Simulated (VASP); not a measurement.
# P2C3 (P-3m1) in VASP: notebook, part 3 of 3

VASP 6.6.1.

## 5. Single point, PBE+D3(BJ)

INCAR

```
SYSTEM = P2C3
ALGO     = Normal         ! electronic algorithm
EDIFF    = 1E-6           ! SCF threshold, eV
ENCUT    = 600            ! plane-wave cutoff, eV
GGA      = PE             ! functional
GGA_COMPAT= .FALSE.      
ISIF     = 2              ! what is computed and relaxed
ISMEAR   = 0              ! smearing method
ISYM     = 0            
IVDW     = 12             ! dispersion correction
LASPH    = .TRUE.         ! aspherical terms in the spheres
LCHARG   = .FALSE.        ! write CHGCAR
LREAL    = .FALSE.        ! projectors in reciprocal space
LWAVE    = .FALSE.        ! write WAVECAR
NBANDS   = 19             ! bands
NELM     = 120            ! most SCF steps
PREC     = Accurate       ! precision mode
SIGMA    = 0.1            ! smearing width, eV
```

KPOINTS

```
k-points
0
G
  12 12 6
  0 0 0
```

POSCAR

```
P2C3
1.0
    2.8792972252      0.0000000000      0.0000000000
   -1.4396486126      2.4935445421      0.0000000000
    0.0000000000      0.0000000000      6.5812958212
P C
2 3
Direct
    0.3333333333      0.6666666667      0.2165859411
    0.6666666667      0.3333333333      0.7834140589
    0.3333333333      0.6666666667      0.6732946022
    0.6666666667      0.3333333333      0.3267053978
    0.0000000000      0.0000000000      0.0000000000
```

Potentials or basis: VASP PAW PBE potentials, release 64 (P, C).

Run with:

```
cat potpaw_PBE.64/P/POTCAR potpaw_PBE.64/C/POTCAR > POTCAR
mpirun -np 1 vasp_std > vasp.out
```

OUTCAR:

```text
SYSTEM = P2C3
   EDIFF = 1E-6
   ENCUT = 600
   GGA = PE
   ISIF = 2
   ISMEAR = 0
   ISYM = 0
   IVDW = 12
   LASPH = .TRUE.
   LREAL = .FALSE.
   NELM = 120
   PREC = Accurate
 IVDW          = 12

 ion  position               nearest neighbor table
   1  0.333  0.667  0.217-   4 1.81   4 1.81   4 1.81   5 2.19   5 2.19   5 2.19
   2  0.667  0.333  0.783-   3 1.81   3 1.81   3 1.81   5 2.19   5 2.19   5 2.19
[... 697 lines left out ...]

  FORCE on cell =-STRESS in cart. coord.  units (eV):
  Direction    XX          YY          ZZ          XY          YZ          ZX
  --------------------------------------------------------------------------------------
  -------------------------------------------------------------------------------------
  Total      -1.69776    -1.69776    -1.63047     0.00000    -0.00000     0.00000
  in kB     -57.56685   -57.56683   -55.28514     0.00010    -0.00001     0.00001
  external pressure =      -56.81 kB  Pullay stress =        0.00 kB

 VOLUME and BASIS-vectors are now :
 -----------------------------------------------------------------------------
  energy-cutoff  :      600.00
  volume of cell :       47.25
      direct lattice vectors                 reciprocal lattice vectors
     2.879297225  0.000000000  0.000000000     0.347306972  0.200517774  0.000000000
    -1.439648613  2.493544542  0.000000000     0.000000000  0.401035547  0.000000000
     0.000000000  0.000000000  6.581295821     0.000000000  0.000000000  0.151945761

 POSITION                                       TOTAL-FORCE (eV/Angst)
 -----------------------------------------------------------------------------------
     -0.00000      1.66236      1.42542         0.000000      0.000000      0.007335
      1.43965      0.83118      5.15588        -0.000000     -0.000000     -0.007265
     -0.00000      1.66236      4.43115        -0.000001     -0.000001      0.039224
      1.43965      0.83118      2.15014         0.000001      0.000000     -0.039325
      0.00000      0.00000      0.00000         0.000000      0.000001      0.000031
 -----------------------------------------------------------------------------------
    total drift:                               -0.000001      0.000000     -0.000572

  FREE ENERGIE OF THE ION-ELECTRON SYSTEM (eV)
  ---------------------------------------------------
  free  energy   TOTEN  =       -32.8650602402 eV

  energy  without entropy=      -32.8542962740  energy(sigma->0) =      -32.85967826
```

OSZICAR:

```text
N       E                     dE             d eps       ncg     rms          rms(c)
DAV:   1     0.590379132430E+02    0.59038E+02   -0.11928E+04 16568   0.121E+03
DAV:   2    -0.292989338988E+02   -0.88337E+02   -0.85572E+02 21481   0.196E+02
DAV:   3    -0.331319646833E+02   -0.38330E+01   -0.37677E+01 22335   0.374E+01
DAV:   4    -0.331680211476E+02   -0.36056E-01   -0.35976E-01 22850   0.397E+00
DAV:   5    -0.331684438535E+02   -0.42271E-03   -0.42253E-03 22184   0.415E-01    0.143E+01
DAV:   6    -0.315296765593E+02    0.16388E+01   -0.77057E+00 19334   0.144E+01    0.762E+00
DAV:   7    -0.313872435210E+02    0.14243E+00   -0.43230E+00 21235   0.997E+00    0.486E+00
DAV:   8    -0.312457872320E+02    0.14146E+00   -0.70226E-01 22546   0.461E+00    0.170E+00
DAV:   9    -0.312503165592E+02   -0.45293E-02   -0.92088E-02 20083   0.185E+00    0.521E-01
DAV:  10    -0.312489531080E+02    0.13635E-02   -0.72575E-03 21800   0.490E-01    0.287E-01
DAV:  11    -0.312491788528E+02   -0.22574E-03   -0.18001E-03 21144   0.265E-01    0.502E-02
DAV:  12    -0.312491919887E+02   -0.13136E-04   -0.14329E-04 20375   0.781E-02    0.195E-02
DAV:  13    -0.312491965942E+02   -0.46056E-05   -0.22179E-05 21236   0.307E-02    0.671E-03
DAV:  14    -0.312491971789E+02   -0.58462E-06   -0.31024E-06 19248   0.106E-02
   1 F= -.32865060E+02 E0= -.32859678E+02  d E =-.107640E-01
```

stdout:

```text
POSCAR found type information on POSCAR P C
 POSCAR found :  2 types and       5 ions
 scaLAPACK will be used
 LDA part: xc-table for (Slater+PW92), standard interpolation
 POSCAR, INCAR and KPOINTS ok, starting setup
 FFT: planning ... GRIDC
 FFT: planning ... GRID_SOFT
 FFT: planning ... GRID
 WAVECAR not read
 entering main loop
```

Run time: 5.2 min. Hardware: 1 thread of Intel Xeon 8259CL, shared host; peak memory 0.49 GiB.

What came out:

| Quantity | Value |
| --- | --- |
| Free energy | -32.8651 eV |
| Pressure | -5.7 GPa |
| Largest force | 0.039 eV/Å |
| Band gap on the k mesh | zero (bands 11 and 12 overlap by 1.91 eV) |
| Dispersion energy per atom | -0.323 eV |

Forces in eV/Å, atoms in the order of the input:
```
P    0.000  0.000  0.007
P    0.000  0.000 -0.007
C    0.000  0.000  0.039
C    0.000  0.000 -0.039
C    0.000  0.000  0.000
```

Levels at points of the mesh, in eV from the Fermi level:
| k point | band 8 | band 9 | band 10 | band 11 | band 12 | band 13 | band 14 | band 15 |
| --- | --- | --- | --- | --- | --- | --- | --- | --- |
| (0.00, 0.00, 0.00) | -1.72 | -1.72 | 0.12 | 0.12 | 2.24 | 4.67 | 4.67 | 5.21 |
| (0.50, 0.00, 0.00) | -4.09 | -2.58 | -1.81 | -0.74 | -0.39 | -0.24 | 3.68 | 3.78 |
| (0.00, 0.50, 0.00) | -4.09 | -2.58 | -1.81 | -0.74 | -0.39 | -0.24 | 3.68 | 3.78 |
| (0.50, 0.50, 0.00) | -4.09 | -2.58 | -1.81 | -0.74 | -0.39 | -0.24 | 3.68 | 3.78 |
| (0.00, 0.00, 0.50) | -1.82 | -0.59 | -0.15 | 0.13 | 0.13 | 4.52 | 4.52 | 5.30 |
| (0.50, 0.00, 0.50) | -4.41 | -3.74 | -3.54 | 0.00 | 0.00 | 0.60 | 3.61 | 4.89 |
| (0.00, 0.50, 0.50) | -4.41 | -3.74 | -3.54 | 0.00 | 0.00 | 0.60 | 3.61 | 4.89 |
| (0.50, 0.50, 0.50) | -4.41 | -3.74 | -3.54 | 0.00 | 0.00 | 0.60 | 3.61 | 4.89 |

Caveat: the cell stands under tension.

## 6. The runs side by side

| task | level | spin | cell | k mesh | gap on the mesh (eV) | pressure (GPa) | largest force (eV/Å) |
| --- | --- | --- | --- | --- | --- | --- | --- |
| single point | PBE | off | a = 2.879, b = 2.879, c = 6.581 Å, angles 90.0, 90.0, 120.0°, 5 atoms, atomic positions A | 12 × 12 × 6 | none | -0.5 | 0.03 |
| single point | PBE | collinear | a = 4.103, b = 4.103, c = 5.233 Å, angles 90.0, 90.0, 120.0°, 5 atoms, atomic positions B | 6 × 6 × 4 | none | -26.1 | 1.74 |
| relaxation of cell and atoms | PBE | off | relaxed from a = 2.889, b = 2.889, c = 6.577 Å, angles 90.0, 90.0, 120.0°, 5 atoms, atomic positions C | 12 × 12 × 6 | none | 0.1 | - |
| single point | PBE+D3(BJ) | off | a = 2.879, b = 2.879, c = 6.581 Å, angles 90.0, 90.0, 120.0°, 5 atoms, atomic positions A | 12 × 12 × 6 | none | -5.7 | 0.04 |

Alike in all rows: potentials or basis VASP PAW PBE potentials, release 64 (P, C); cutoff (eV) 600; smearing gaussian 0.1 eV.

Caveats: the stress differs along the axes, from -28 to -23 GPa (at least some runs); forces of over 1 eV/Å act on the atoms, so gaps and moduli don't describe the material at rest (at least some runs); the cell stands under tension (at least some runs).

Total energies depend on the potentials used, so only differences within one code and one set of settings carry meaning.
